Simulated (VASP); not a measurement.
A run of VASP 6.6.1 is set up as follows.

File INCAR:

```
PREC = Accurate ; ENCUT = 520
EDIFF = 1E-7 ; ISMEAR = -1
SIGMA = 0.1 ; LREAL = F
LASPH = T ; NELM = 150
ALGO = Normal ; ISIF = 2
LWAVE = F ; LCHARG = F
ISPIN = 2 ; MAGMOM = 2.5 2.5 2.5 2.5 2.5 2.5
LORBIT = 11 ; LMAXMIX = 4
LDIPOL = T ; IDIPOL = 3
DIPOL = 0.5 0.5 0.500 ; GGA = PE
NBANDS = 37
```

Contents of KPOINTS:

```
Automatic mesh
0
Gamma
  14 14 1
```

Contents of POSCAR:

```
Fe
1.0
    2.8313533229      0.0000000000      0.0000000000
    0.0000000000      2.8313533229      0.0000000000
    0.0000000000      0.0000000000     23.0784000000
Fe
6
Direct
    0.2500000000      0.2500000000      0.3453802723
    0.7500000000      0.7500000000      0.4060542699
    0.2500000000      0.2500000000      0.4689764266
    0.7500000000      0.7500000000      0.5310240839
    0.2500000000      0.2500000000      0.5939455687
    0.7500000000      0.7500000000      0.6546193786
```

Potentials or basis: VASP PAW PBE potentials, release 64 (Fe).

Run with:

```sh
$ cat potpaw_PBE.64/Fe/POTCAR > POTCAR
$ mpirun -np 1 vasp_std > vasp.out
```

**Question.** Estimate the largest force.

**Answer.** 0.026 eV/Å.

**Question.** Predict the site moments.

**Answer.** Fe +2.93, +2.32, +2.37 (each value once) μB.

Forces on the atoms (eV/Å):
```
Fe   0.000  0.000  0.021
Fe   0.000  0.000 -0.026
Fe   0.000  0.000 -0.014
Fe   0.000  0.000  0.014
Fe   0.000  0.000  0.026
Fe   0.000  0.000 -0.021
```

The PBE single point behind this (6 atoms in its input) took 23 min of wall time on one MPI rank of Intel Xeon (Emerald Rapids). The host was shared with other jobs, which can slow a run.
